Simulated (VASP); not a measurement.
# Hf3WSe2 (an interface model) in VASP: further runs

Hf3WSe2 (an interface model) is run at these levels: PBEsol+D3(BJ); tasks: single point.

Everything below comes from runs of VASP 6.6.1. Logs are shortened: lines on timing, memory, paths and dates and some standing lists are left out, and cuts for length are marked.

## (1) The cell of the first run

The cell holds layers of an interface, 6 atoms: a = 3.240 Å, b = 3.240 Å, c = 25.190 Å, α = 90.00°, β = 90.00°, γ = 120.00°.

## (2) Single point, PBEsol+D3(BJ)

The input, INCAR:

```
SYSTEM = Hf3WSe2
ALGO = Normal
DIPOL = 0.5 0.5 0.493
EDIFF = 1E-6
ENCUT = 400
GGA = PS
GGA_COMPAT = .FALSE.
IDIPOL = 3
ISIF = 2
ISMEAR = 1
IVDW = 12
LASPH = .TRUE.
LCHARG = .TRUE.
LDIPOL = .TRUE.
LELF = .TRUE.
LREAL = .FALSE.
LVACPOTAV = .TRUE.
LVHAR = .TRUE.
LWAVE = .FALSE.
NBANDS = 37
NELM = 120
NELMDL = -8
PREC = Accurate
SIGMA = 0.1
```

The input, KPOINTS:

```
k-points
0
G
  8 8 1
  0 0 0
```

The input, POSCAR:

```
Hf3WSe2
1.0
    3.2404358845      0.0000000000      0.0000000000
   -1.6202179422      2.8062997953      0.0000000000
    0.0000000000      0.0000000000     25.1902564754
Hf Se W
3 2 1
Direct
    0.6666666667      0.3333333333      0.2778852215
    0.3333333333      0.6666666667      0.3694400172
    0.6666666667      0.3333333333      0.4654037229
    0.3333333333      0.6666666667      0.5452670864
    0.3333333333      0.6666666667      0.6818708101
    0.6666666667      0.3333333333      0.6152471927
```

Potentials or basis: VASP PAW PBE potentials, release 64 (Hf_pv, Se, W_sv).

The run is started by

```sh
$ cat potpaw_PBE.64/Hf_pv/POTCAR potpaw_PBE.64/Se/POTCAR potpaw_PBE.64/W_sv/POTCAR > POTCAR
$ mpirun -np 1 vasp_std > vasp.out
```

OUTCAR:

```text
SYSTEM = Hf3WSe2
   EDIFF = 1E-6
   ENCUT = 400
   GGA = PS
   ISIF = 2
   ISMEAR = 1
   IVDW = 12
   LASPH = .TRUE.
   LREAL = .FALSE.
   NELM = 120
   NELMDL = -8
   PREC = Accurate
 IVDW          = 12

 ion  position               nearest neighbor table
   1  0.667  0.333  0.278-   2 2.97   2 2.97   2 2.97
   2  0.333  0.667  0.369-   1 2.97   1 2.97   1 2.97   3 3.06   3 3.06   3 3.06
   3  0.667  0.333  0.465-   4 2.75   4 2.75   4 2.75   2 3.06   2 3.06   2 3.06
   4  0.333  0.667  0.545-   6 2.57   6 2.57   6 2.57   3 2.75   3 2.75   3 2.75
   5  0.333  0.667  0.682-   6 2.51   6 2.51   6 2.51
   6  0.667  0.333  0.615-   5 2.51   5 2.51   5 2.51   4 2.57   4 2.57   4 2.57

  LATTYP: Found a hexagonal cell.
 ALAT       =     3.2404358845
 C/A-ratio  =     7.7737247004

  Lattice vectors:

 A1 = (   3.2404358845,   0.0000000000,   0.0000000000)
 A2 = (  -1.6202179422,   2.8062997953,   0.0000000000)
 A3 = (   0.0000000000,   0.0000000000,  25.1902564754)

Analysis of symmetry for initial positions (statically):
=====================================================================
 Subroutine PRICEL returns:
 Original cell was already a primitive cell.

 Routine SETGRP: Setting up the symmetry group for a
 hexagonal supercell.

 Subroutine GETGRP returns: Found  6 space group operations
 (whereof  6 operations were pure point group operations)
 out of a pool of 24 trial point group operations.

The static configuration has the point symmetry C_3v.

Analysis of symmetry for dynamics (positions and initial velocities):
=====================================================================
 Subroutine PRICEL returns:
 Original cell was already a primitive cell.

 Routine SETGRP: Setting up the symmetry group for a
 hexagonal supercell.

 Subroutine GETGRP returns: Found  6 space group operations
 (whereof  6 operations were pure point group operations)
 out of a pool of 24 trial point group operations.

The dynamic configuration has the point symmetry C_3v.

 Subroutine INISYM returns: Found  6 space group operations
 (whereof  6 operations are pure point group operations),
 and found     1 'primitive' translations

----------------------------------------------------------------------------------------

                                     Primitive cell

  volume of cell :     229.0710

  direct lattice vectors                    reciprocal lattice vectors
     3.240435885  0.000000000  0.000000000     0.308600459  0.178170558  0.000000000
    -1.620217942  2.806299795  0.000000000     0.000000000  0.356341116  0.000000000
     0.000000000  0.000000000 25.190256475     0.000000000  0.000000000  0.039697889

  length of vectors
     3.240435885  3.240435884 25.190256475     0.356341116  0.356341116  0.039697889

  position of ions in fractional coordinates (direct lattice)
     0.666666667  0.333333333  0.277885222
     0.333333333  0.666666667  0.369440017
     0.666666667  0.333333333  0.465403723
     0.333333333  0.666666667  0.545267086
     0.333333333  0.666666667  0.681870810
     0.666666667  0.333333333  0.615247193

  ion indices of the primitive-cell ions
   primitive index   ion index
                 1           1
                 2           2
                 3           3
                 4           4
                 5           5
                 6           6

----------------------------------------------------------------------------------------

 KPOINTS: k-points

Automatic generation of k-mesh.
 Grid dimensions read from file:
 generate k-points for:    8    8    1

 Generating k-lattice:

  Cartesian coordinates                     Fractional coordinates (reciprocal lattice)
     0.038575057  0.022271320  0.000000000     0.125000000  0.000000000  0.000000000
     0.000000000  0.044542639  0.000000000     0.000000000  0.125000000  0.000000000
     0.000000000  0.000000000  0.039697889     0.000000000  0.000000000  1.000000000

  Length of vectors
     0.044542639  0.044542639  0.039697889

  Shift w.r.t. Gamma in fractional coordinates (k-lattice)
     0.000000000  0.000000000  0.000000000

 Subroutine IBZKPT returns following result:
 ===========================================

 Found     10 irreducible k-points:

 Following reciprocal coordinates:
            Coordinates               Weight
  0.000000  0.000000  0.000000      1.000000
  0.125000  0.000000  0.000000      6.000000
  0.250000  0.000000  0.000000      6.000000
  0.375000  0.000000  0.000000      6.000000
  0.500000  0.000000  0.000000      3.000000
  0.125000  0.125000  0.000000      6.000000
  0.250000  0.125000  0.000000     12.000000
  0.375000  0.125000  0.000000     12.000000
  0.250000  0.250000  0.000000      6.000000
  0.375000  0.250000  0.000000      6.000000
   k-points           NKPTS =     10   k-points in BZ     NKDIM =     10   number of bands    NBANDS=     37
   number of dos      NEDOS =    301   number of ions     NIONS =      6
   total plane-waves  NPLWV =  96768
   dimension x,y,z NGX =    24 NGY =   24 NGZ =  168
   dimension x,y,z NGXF=    48 NGYF=   48 NGZF=  336
   ions per type =               3   2   1
   NGX,Y,Z   is equivalent  to a cutoff of  12.31, 12.31, 11.09 a.u.
   NGXF,Y,Z  is equivalent  to a cutoff of  24.63, 24.63, 22.17 a.u.
 SYSTEM =  Hf3WSe2
   PREC   = accura    normal or accurate (medium, high low for compatibility)
   ISTART =      0    job   : 0-new  1-cont  2-samecut
   ICHARG =      2    charge: 1-file 2-atom 10-const
   ISPIN  =      1    spin polarized calculation?
   LNONCOLLINEAR =      F non collinear calculations
   LSORBIT =      F    spin-orbit coupling
   LASPH  =      T    aspherical Exc in radial PAW
   ENCUT  =  400.0 eV  29.40 Ry    5.42 a.u.   5.28  5.28 41.08*2*pi/ulx,y,z
   NELM   =    120;   NELMIN=  2; NELMDL= -8     # of ELM steps
   EDIFF  = 0.1E-05   stopping-criterion for ELM
   LREAL  =      F    real-space projection
   EDIFFG = 0.1E-04   stopping-criterion for IOM
   NSW    =      0    number of steps for IOM
   IBRION =     -1    ionic relax: 0-MD 1-quasi-New 2-CG
   NFREE  =      0    steps in history (QN), initial steepest desc. (CG)
   ISIF   =      2    stress and relaxation
   ISYM   =      2    0-nonsym 1-usesym 2-fastsym
   POTIM  = 0.5000    time-step for ionic-motion
   TEBEG  =    0.0;   TEEND  =   0.0 temperature during run
   PSTRESS=    0.0 pullay stress
   NELECT =      56.0000    total number of electrons
   NUPDOWN=      -1.0000    fix difference up-down
   EMIN   =  10.00;   EMAX   =-10.00  energy-range for DOS
   EFERMI =   0.00;   METHOD = LEGACY
   ISMEAR =     1;   SIGMA  =   0.10  broadening in eV -4-tet -1-fermi 0-gaus
   EFERMI_NEDOS =   21; number of points for ismear=-14 and -15
   IALGO  =     38    algorithm
   IMIX   =      4    mixing-type and parameters
     AMIX     =   0.40;   BMIX     =  1.00
     AMIX_MAG =   1.60;   BMIX_MAG =  1.00
  volume/ion in A,a.u.               =      38.18       257.64
  Fermi-wavevector in a.u.,A,eV,Ry     =   1.023641  1.934400 14.256728  1.047840
  Thomas-Fermi vector in A             =   2.157385
   LORBIT       =      0    0 simple, 1 ext, 2 COOP (PROOUT), +10 PAW based schemes
   GGA     = PS    functional components
   LHFCALC =     F    Hartree Fock is set to
   AEXX    =    0.0000 exact exchange contribution
   IVDW    =    12    specifies the selected vdW correction
   LEPSILON=     F    determine dielectric tensor
   LRPA    =     F    only Hartree local field effects (RPA)
 non-spin polarized calculation
 Methfessel and Paxton  Order N= 1 SIGMA  =   0.10
  energy-cutoff  :      400.00
  volume of cell :      229.07
 maximum number of plane-waves:      4184
 NGX is ok and might be reduce to    24
   NGX = 11   NGY = 11   NGZ = 83

 dipolmoment           0.000000      0.000000      0.090072 electrons x Angstroem

 number of electron      56.0000004 magnetization

 dipolmoment           0.000000      0.000000     -0.030800 electrons x Angstroem

 Free energy of the ion-electron system (eV)
  ---------------------------------------------------
  ext. energy  EPLUGINS =         0.00000000
  ---------------------------------------------------
  free energy    TOTEN  =       -53.39380171 eV

  energy without entropy =      -53.38822464  energy(sigma->0) =      -53.39194269

 E-fermi :   1.4901     XC(G=0):  -6.5938

 val. band max:        1.4825892207   @ k =   0.0000   0.0000   0.0000
 cond. band min:       1.5167187175   @ k =   0.3750   0.2500   0.0000
 fundamental gap:      0.0341294968
 Fermi energy:         1.4901137271

 k-point     1 :       0.0000    0.0000    0.0000
  band No.  band energies     occupation
      1     -73.6448      2.00000
      2     -37.9780      2.00000
      3     -37.7390      2.00000
      4     -37.7390      2.00000
      5     -29.5703      2.00000
      6     -29.3902      2.00000
[... 29 lines left out ...]
     36       3.4822     -0.00000
     37       3.4822     -0.00000

 k-point     2 :       0.1250    0.0000    0.0000
  band No.  band energies     occupation
      1     -73.6429      2.00000
      2     -37.9702      2.00000
      3     -37.7798      2.00000
      4     -37.7486      2.00000
      5     -29.5420      2.00000
      6     -29.3894      2.00000
[... 29 lines left out ...]
     36       3.3859     -0.00000
     37       3.7109      0.00000

 k-point     3 :       0.2500    0.0000    0.0000
  band No.  band energies     occupation
      1     -73.6383      2.00000
      2     -37.9516      2.00000
      3     -37.8769      2.00000
      4     -37.7715      2.00000
      5     -29.4753      2.00000
      6     -29.3963      2.00000
[... 29 lines left out ...]
     36       3.7650      0.00000
     37       3.8266      0.00000

 k-point     4 :       0.3750    0.0000    0.0000
  band No.  band energies     occupation
      1     -73.6337      2.00000
      2     -37.9724      2.00000
      3     -37.9328      2.00000
      4     -37.7944      2.00000
      5     -29.4706      2.00000
      6     -29.4276      2.00000
[... 29 lines left out ...]
     36       4.0095      0.00000
     37       4.6909      0.00000

 k-point     5 :       0.5000    0.0000    0.0000
  band No.  band energies     occupation
      1     -73.6318      2.00000
      2     -38.0115      2.00000
      3     -37.9251      2.00000
      4     -37.8038      2.00000
      5     -29.5241      2.00000
      6     -29.4668      2.00000
[... 29 lines left out ...]
     36       4.4147      0.00000
     37       4.9765      0.00000

 k-point     6 :       0.1250    0.1250    0.0000
  band No.  band energies     occupation
      1     -73.6396      2.00000
      2     -37.9570      2.00000
      3     -37.8442      2.00000
      4     -37.7693      2.00000
      5     -29.4936      2.00000
      6     -29.3918      2.00000
[... 29 lines left out ...]
     36       3.5976      0.00000
     37       3.7454      0.00000

 k-point     7 :       0.2500    0.1250    0.0000
  band No.  band energies     occupation
      1     -73.6350      2.00000
      2     -37.9385      2.00000
      3     -37.9304      2.00000
      4     -37.8021      2.00000
      5     -29.4401      2.00000
      6     -29.4060      2.00000
[... 29 lines left out ...]
     36       3.8482      0.00000
     37       4.2589      0.00000

 k-point     8 :       0.3750    0.1250    0.0000
  band No.  band energies     occupation
      1     -73.6318      2.00000
      2     -37.9904      2.00000
      3     -37.9251      2.00000
      4     -37.8256      2.00000
      5     -29.4858      2.00000
      6     -29.4370      2.00000
[... 29 lines left out ...]
     36       4.3726      0.00000
     37       4.5787      0.00000

 k-point     9 :       0.2500    0.2500    0.0000
  band No.  band energies     occupation
      1     -73.6318      2.00000
      2     -37.9612      2.00000
      3     -37.9251      2.00000
      4     -37.8555      2.00000
      5     -29.4349      2.00000
      6     -29.4096      2.00000
[... 29 lines left out ...]
     36       4.2651      0.00000
     37       4.7650      0.00000

 k-point    10 :       0.3750    0.2500    0.0000
  band No.  band energies     occupation
      1     -73.6305      2.00000
      2     -37.9641      2.00000
      3     -37.9196      2.00000
      4     -37.8873      2.00000
      5     -29.4308      2.00000
      6     -29.4110      2.00000
[... 29 lines left out ...]
     36       4.5838      0.00000
     37       4.7960      0.00000

------------------------ aborting loop because EDIFF is reached ----------------------------------------

 Edisp (eV)   -2.50862

 E8    (eV) :    -1.8255

  FORCE on cell =-STRESS in cart. coord.  units (eV):
  Direction    XX          YY          ZZ          XY          YZ          ZX
  --------------------------------------------------------------------------------------
  -------------------------------------------------------------------------------------
  Total      -3.85180    -3.85180    -0.12787    -0.00000     0.00000     0.00000
  in kB     -26.94041   -26.94041    -0.89437    -0.00000     0.00000     0.00000
  external pressure =      -18.26 kB  Pullay stress =        0.00 kB

 VOLUME and BASIS-vectors are now :
 -----------------------------------------------------------------------------
  energy-cutoff  :      400.00
  volume of cell :      229.07
      direct lattice vectors                 reciprocal lattice vectors
     3.240435885  0.000000000  0.000000000     0.308600459  0.178170558  0.000000000
    -1.620217942  2.806299795  0.000000000     0.000000000  0.356341116  0.000000000
     0.000000000  0.000000000 25.190256475     0.000000000  0.000000000  0.039697889

 POSITION                                       TOTAL-FORCE (eV/Angst)
 -----------------------------------------------------------------------------------
      1.62022      0.93543      7.00000        -0.000000     -0.000000      0.046138
     -0.00000      1.87087      9.30629        -0.000000      0.000000     -0.030668
      1.62022      0.93543     11.72364         0.000000      0.000000      0.013926
     -0.00000      1.87087     13.73542        -0.000000      0.000000     -0.091070
     -0.00000      1.87087     17.17650        -0.000000      0.000000      0.037310
      1.62022      0.93543     15.49823         0.000000      0.000000      0.024363
 -----------------------------------------------------------------------------------
    total drift:                               -0.000000      0.000000     -0.000657

  FREE ENERGIE OF THE ION-ELECTRON SYSTEM (eV)
  ---------------------------------------------------
  free  energy   TOTEN  =       -55.9024211473 eV

  energy  without entropy=      -55.8968440772  energy(sigma->0) =      -55.90056212

 vacuum level on the upper side and lower side of the slab         5.398         6.009
```

Run time: 7.6 min. Hardware: 1 thread of Intel Xeon (Emerald Rapids), shared host; peak memory 0.34 GiB.

What came out:

| Item | Value |
| --- | --- |
| Free energy | -55.9024 eV |
| Largest force | 0.091 eV/Å |
| Band gap on the k mesh | zero (bands 28 and 29 overlap by 0.70 eV) |
| Dispersion energy per atom | -0.418 eV |

Forces in eV/Å, atoms in the order of the input:
```
Hf   0.000  0.000  0.046
Hf   0.000  0.000 -0.031
Hf   0.000  0.000  0.014
Se   0.000  0.000 -0.091
Se   0.000  0.000  0.037
W    0.000  0.000  0.024
```

Caveat: the PAW data sets were made with another functional, which shifts forces and pressure a little; spin-orbit coupling is left out, which moves the levels of the heavy elements.

(Part 1 of 2 ends here.)

The gap in the log of VASP goes by the Fermi energy; the results here count the filled bands.